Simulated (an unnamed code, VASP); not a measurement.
## Hg: VASP beside the unnamed code

The input INCAR:

```
SYSTEM = Hg
PREC = Accurate
ENCUT = 520
EDIFF = 1E-6
ISMEAR = -1
SIGMA = 0.05
LREAL = .FALSE.
LASPH = .TRUE.
NELM = 100
ALGO = Normal
ISIF = 2
LWAVE = .FALSE.
LCHARG = .TRUE.
GGA = PE
LELF = .TRUE.
LVHAR = .TRUE.
NBANDS = 12
```

Contents of KPOINTS:

```
regular mesh
0
G
  10 10 10
  0 0 0
```

Contents of POSCAR:

```
Hg
1.0
   -1.9135445338      1.9135445338      1.9544395928
    1.9135445338     -1.9135445338      1.9544395928
    1.9135445338      1.9135445338     -1.9544395928
Hg
1
Direct
    0.5000000000      0.5000000000      0.0000000000
```

input.yaml

```yaml
crystal:
  lattice:
    - [-1.9135445338, 1.9135445338, 1.9544395928]
    - [1.9135445338, -1.9135445338, 1.9544395928]
    - [1.9135445338, 1.9135445338, -1.9544395928]
  atoms:
    - { symbol: Hg, position: [0.5, 0.5, 0.0] }
kpoints:
  mp_grid: { grid: [10, 10, 10] }
scf:
  occupations: { method: fermi_dirac, width: 0.05 }
hamiltonian:
  xc: pbe
  pseudopotentials: { kind: all_electron, lapw: { basis_error: 0.0005 } }
output:
  forces: true
  stress: true
  eigenvalues: true
```

Change from the starting cell: volume scaled by 1.06.

Alike in both runs: task single point; functional PBE; k mesh 10 × 10 × 10; occupations fermi-dirac, width 0.05 eV; no spin polarisation.

```csv
,VASP,unnamed code
version,VASP 6.6.1,unnamed code
potentials or method,"VASP PAW PBE potentials, release 64 (Hg), cutoff 520 eV","all-electron LAPW, scalar-relativistic"
```

|  | VASP | unnamed code | unnamed code less VASP |
| --- | --- | --- | --- |
| gap on the k mesh at the Fermi level (eV) | none | none | - |
| pressure (GPa) | 0.5 | 0.4 | -0.11 |

A gap of «none» marks a metal or a gap that the smearing closes. The unnamed code ran all-electron here, and VASP with PAW potentials.

Neither program's run includes spin-orbit coupling.

Time and hardware:

- unnamed code: 13 s of wall time on 1 thread of an Arm Neoverse V1, started by `dft run input.yaml --threads 1 --pin off --max-ram 2560MiB --backend cpu --events-out ev --progress --plain --runs-dir out`.

Each run was timed once on a host shared with other jobs, which can slow it. A run may also have computed things that aren't shown. The unnamed code was a development build. These times show the scale of the cost.
